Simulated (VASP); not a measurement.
Here is a VASP 6.6.1 calculation.

The input INCAR:

```
  ALGO = Normal
  EDIFF = 1E-6
  ENCUT = 600
  GGA = CA
  GGA_COMPAT = F
  ISIF = 2
  ISMEAR = 0
  LASPH = T
  LCHARG = F
  LREAL = F
  LWAVE = F
  NBANDS = 16
  NELM = 120
  PREC = Accurate
  SIGMA = 0.02
```

The input KPOINTS:

```
k-points
0
Gamma
  12 12 4
```

POSCAR

```
BN
1.0
    2.4883198777      0.0000000000      0.0000000000
   -1.2441599388      2.1549482268      0.0000000000
    0.0000000000      0.0000000000      6.4872388358
B N
2 2
Direct
    0.3333333333      0.6666666667      0.0000000000
    0.6666666667      0.3333333333      0.5000000000
    0.3333333333      0.6666666667      0.5000000000
    0.6666666667      0.3333333333      1.0000000000
```

Potentials or basis: VASP PAW LDA potentials, release 64 (B, N).

Command:

```sh
$ cat potpaw_LDA.64/B/POTCAR potpaw_LDA.64/N/POTCAR > POTCAR
$ mpirun -np 1 vasp_std > vasp.out
```

(1) What does it give for the band gap on the k mesh?

(2) What does it give for the pressure?

Results:

(1) 4.05 eV (least direct gap 4.47 eV).

(2) 0.5 GPa.

Cost: the LDA single point behind this (4 atoms in its input) took 21 s of wall time on one MPI rank of Intel Xeon 8481C. The host was shared with other jobs.
